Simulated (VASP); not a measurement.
# MgO (Fm-3m) in VASP: single point with PBE

Aim: the single point of MgO with PBE.

All numbers are computed with VASP 6.6.1; they aren't measurements. Logs are shortened: lines on timing, memory, paths and dates and some standing lists are left out, and cuts for length are marked.

## (1) The cell of the first run

It takes space group Fm-3m (No. 225, cubic). The conventional cell has a = 4.213 Å, b = 4.213 Å, c = 4.213 Å, α = 90.00°, β = 90.00°, γ = 90.00°. Within 2.8 Å of Mg (site symmetry m-3m) lie 6 O at 2.11 Å. O (site symmetry m-3m) has 6 Mg at 2.11 Å within 2.8 Å.

## (2) Single point, PBE

INCAR

```
PREC = Accurate
ENCUT = 840
EDIFF = 1E-6
ISMEAR = -1
SIGMA = 0.05
LREAL = False
LASPH = True
NELM = 120
ALGO = Normal
ISIF = 2
LWAVE = False
LCHARG = False
GGA = PE
NBANDS = 15
GGA_COMPAT = False
```

KPOINTS

```
Automatic mesh
0
Gamma
  9 9 9
```

POSCAR

```
MgO
1.0
    0.0000000000      2.1064000000      2.1064000000
    2.1064000000      0.0000000000      2.1064000000
    2.1064000000      2.1064000000      0.0000000000
Mg O
1 1
Direct
    0.0000000000      0.0000000000      0.0000000000
    0.5000000000      0.5000000000      0.5000000000
```

Potentials or basis: VASP PAW PBE potentials, release 64 (Mg_sv, O).

Launch:

```console
cat potpaw_PBE.64/Mg_sv/POTCAR potpaw_PBE.64/O/POTCAR > POTCAR
mpirun -np 1 vasp_std > vasp.out
```

OUTCAR:

```text
PREC = Accurate
   ENCUT = 840
   EDIFF = 1E-6
   ISMEAR = -1
   LREAL = False
   LASPH = True
   NELM = 120
   ISIF = 2
   GGA = PE

 ion  position               nearest neighbor table
   1  0.000  0.000  0.000-   2 2.11   2 2.11   2 2.11   2 2.11   2 2.11   2 2.11
   2  0.500  0.500  0.500-   1 2.11   1 2.11   1 2.11   1 2.11   1 2.11   1 2.11

  LATTYP: Found a face centered cubic cell.
 ALAT       =     4.2128000000

  Lattice vectors:

 A1 = (   0.0000000000,   2.1064000000,   2.1064000000)
 A2 = (   2.1064000000,   0.0000000000,   2.1064000000)
 A3 = (   2.1064000000,   2.1064000000,   0.0000000000)

Analysis of symmetry for initial positions (statically):
=====================================================================
 Subroutine PRICEL returns:
 Original cell was already a primitive cell.

 Routine SETGRP: Setting up the symmetry group for a
 face centered cubic supercell.

 Subroutine GETGRP returns: Found 48 space group operations
 (whereof 48 operations were pure point group operations)
 out of a pool of 48 trial point group operations.

The static configuration has the point symmetry O_h .

Analysis of symmetry for dynamics (positions and initial velocities):
=====================================================================
 Subroutine PRICEL returns:
 Original cell was already a primitive cell.

 Routine SETGRP: Setting up the symmetry group for a
 face centered cubic supercell.

 Subroutine GETGRP returns: Found 48 space group operations
 (whereof 48 operations were pure point group operations)
 out of a pool of 48 trial point group operations.

The dynamic configuration has the point symmetry O_h .

 Subroutine INISYM returns: Found 48 space group operations
 (whereof 48 operations are pure point group operations),
 and found     1 'primitive' translations

----------------------------------------------------------------------------------------

                                     Primitive cell

  volume of cell :      18.6919

  direct lattice vectors                    reciprocal lattice vectors
     0.000000000  2.106400000  2.106400000    -0.237371819  0.237371819  0.237371819
     2.106400000  0.000000000  2.106400000     0.237371819 -0.237371819  0.237371819
     2.106400000  2.106400000  0.000000000     0.237371819  0.237371819 -0.237371819

  length of vectors
     2.978899448  2.978899448  2.978899448     0.411140051  0.411140051  0.411140051

  position of ions in fractional coordinates (direct lattice)
     0.000000000  0.000000000  0.000000000
     0.500000000  0.500000000  0.500000000

  ion indices of the primitive-cell ions
   primitive index   ion index
                 1           1
                 2           2
[... 79 lines left out ...]
   ISYM   =      2    0-nonsym 1-usesym 2-fastsym
   POTIM  = 0.5000    time-step for ionic-motion
   TEBEG  =    0.0;   TEEND  =   0.0 temperature during run
   PSTRESS=    0.0 pullay stress
   NELECT =      16.0000    total number of electrons
   NUPDOWN=      -1.0000    fix difference up-down
   EMIN   =  10.00;   EMAX   =-10.00  energy-range for DOS
   EFERMI =   0.00;   METHOD = LEGACY
   ISMEAR =    -1;   SIGMA  =   0.05  broadening in eV -4-tet -1-fermi 0-gaus
   EFERMI_NEDOS =   21; number of points for ismear=-14 and -15
   IALGO  =     38    algorithm
   IMIX   =      4    mixing-type and parameters
     AMIX     =   0.40;   BMIX     =  1.00
     AMIX_MAG =   1.60;   BMIX_MAG =  1.00
  volume/ion in A,a.u.               =       9.35        63.07
  Fermi-wavevector in a.u.,A,eV,Ry     =   1.554404  2.937398 32.874024  2.416173
  Thomas-Fermi vector in A             =   2.658495
   LORBIT       =      0    0 simple, 1 ext, 2 COOP (PROOUT), +10 PAW based schemes
   GGA     = PE    functional components
   LHFCALC =     F    Hartree Fock is set to
   AEXX    =    0.0000 exact exchange contribution
   IVDW    =     0    specifies the selected vdW correction
   LEPSILON=     F    determine dielectric tensor
   LRPA    =     F    only Hartree local field effects (RPA)
 non-spin polarized calculation
  energy-cutoff  :      840.00
  volume of cell :       18.69
 maximum number of plane-waves:      1044
   NGX = 15   NGY = 15   NGZ = 15

 number of electron      15.9999995 magnetization

 Free energy of the ion-electron system (eV)
  ---------------------------------------------------
  ext. energy  EPLUGINS =         0.00000000
  ---------------------------------------------------
  free energy    TOTEN  =       -11.87513258 eV

  energy without entropy =      -11.87513258  energy(sigma->0) =      -11.87513258

 E-fermi :   4.1252     XC(G=0): -11.3885

 val. band max:        2.9115816606   @ k =   0.0000   0.0000   0.0000
 cond. band min:       7.6462633768   @ k =   0.0000   0.0000   0.0000
 fundamental gap:      4.7346817162
 Fermi energy:         4.1251555845

 k-point     1 :       0.0000    0.0000    0.0000
  band No.  band energies     occupation
      1     -69.3583      2.00000
      2     -36.0831      2.00000
      3     -36.0831      2.00000
      4     -36.0831      2.00000
      5     -14.3342      2.00000
      6       2.9116      2.00000
      7       2.9116      2.00000
      8       2.9116      2.00000
      9       7.6463      0.00000
     10      18.7146      0.00000
     11      18.7146      0.00000
     12      18.7146      0.00000
     13      22.6262      0.00000
     14      24.4066      0.00000
[... 401 lines left out ...]
      2     -36.1544      2.00000
      3     -36.1110      2.00000
      4     -36.1110      2.00000
      5     -12.8520      2.00000
      6      -1.0708      2.00000
      7       1.6064      2.00000
      8       1.6064      2.00000
      9      12.1382      0.00000
     10      12.8852      0.00000
     11      16.0246      0.00000
     12      21.8052      0.00000
     13      21.8052      0.00000
     14      28.4612      0.00000
     15      29.4047      0.00000

 [... further k-points ...]
[... 5 lines left out ...]
  --------------------------------------------------------------------------------------
  -------------------------------------------------------------------------------------
  Total        0.5481271      0.5481271      0.5481271      0.0000000     -0.0000000      0.0000000
  in kB       46.9828475     46.9828475     46.9828475      0.0000000     -0.0000000      0.0000000
  external PRESSURE =      46.9828475 kB  Pullay stress =       0.0000000 kB

 VOLUME and BASIS-vectors are now :
 -----------------------------------------------------------------------------
  energy-cutoff  :      840.00
  volume of cell :       18.69
      direct lattice vectors                 reciprocal lattice vectors
     0.000000000  2.106400000  2.106400000    -0.237371819  0.237371819  0.237371819
     2.106400000  0.000000000  2.106400000     0.237371819 -0.237371819  0.237371819
     2.106400000  2.106400000  0.000000000     0.237371819  0.237371819 -0.237371819

 POSITION                                       TOTAL-FORCE (eV/Angst)
 -----------------------------------------------------------------------------------
      0.00000      0.00000      0.00000         0.000000      0.000000      0.000000
      2.10640      2.10640      2.10640        -0.000000     -0.000000     -0.000000
 -----------------------------------------------------------------------------------
    total drift:                                0.000000      0.000000      0.000000

  FREE ENERGIE OF THE ION-ELECTRON SYSTEM (eV)
  ---------------------------------------------------
  free  energy   TOTEN  =       -11.8751325846 eV

  energy  without entropy=      -11.8751325846  energy(sigma->0) =      -11.87513258
```

It took 30 s on 1 thread of Intel Xeon Platinum 8259CL at 2.50GHz (Skylake/Cascade Lake), shared host; peak memory 0.16 GiB.

What came out:

```
Free energy            : -11.8751 eV
Pressure               : 4.7 GPa
Band gap on the k mesh : 4.73 eV
```

Levels at points of the mesh, in eV from the valence-band top:
```tsv
k point	band 5	band 6	band 7	band 8	band 9	band 10	band 11	band 12
(0.00, 0.00, 0.00)	-17.25	0.00	0.00	0.00	4.73	15.80	15.80	15.80
```

Caveat: the cell stands under pressure.
